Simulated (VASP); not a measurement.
Input of a VASP 6.6.1 run:

File INCAR:

```
ALGO = Normal
EDIFF = 1E-6
ENCUT = 600
GGA = PE
GGA_COMPAT = F
ISIF = 2
ISMEAR = 0
ISPIN = 2
LASPH = T
LCHARG = F
LMAXMIX = 4
LORBIT = 11
LREAL = F
LWAVE = F
MAGMOM = 0.88 -0.88 -0.88 0.88
NBANDS = 30
NELM = 200
PREC = Accurate
SIGMA = 0.1
```

File KPOINTS:

```
k-points
0
Gamma
  8 6 6
```

The input POSCAR:

```
Co
1.0
   -2.4545594425      0.0000000000      0.0000000000
    0.0000000000      0.0000000000     -3.9641354281
    0.0000000000     -4.2501674006      0.0000000000
Co
4
Direct
    0.0000000000     -0.2500000000     -0.3335634162
   -0.5000000000     -0.7500000000     -0.1664365838
    0.5000000000     -0.2500000000      0.1664365838
    0.0000000000     -0.7500000000      0.3335634162
```

Potentials or basis: VASP PAW PBE potentials, release 64 (Co).

The run is started by

```bash
$ cat potpaw_PBE.64/Co/POTCAR > POTCAR
$ mpirun -np 1 vasp_std > vasp.out
```

Question: What does it give for the pressure?

Answer: -1.1 GPa.

Question: Predict the net moment.

Answer: 0.00 μB per cell.

Question: What does it give for the largest force?

Answer: 0.015 eV/Å.

Question: Predict the band gap on the k mesh.

Answer: Zero (filled and empty bands overlap).

Forces in eV/Å, atoms in the order of the input:
```
Co   0.000 -0.015  0.000
Co   0.000  0.015  0.000
Co   0.000 -0.015  0.000
Co   0.000  0.015  0.000
```

Caveat: the moments typed at the start vanished in this run.

Cost: the PBE single point behind this (4 atoms in its input) took 6.1 min on one MPI rank of virtual AMD Turin. The host was shared with other jobs, which can slow a run.
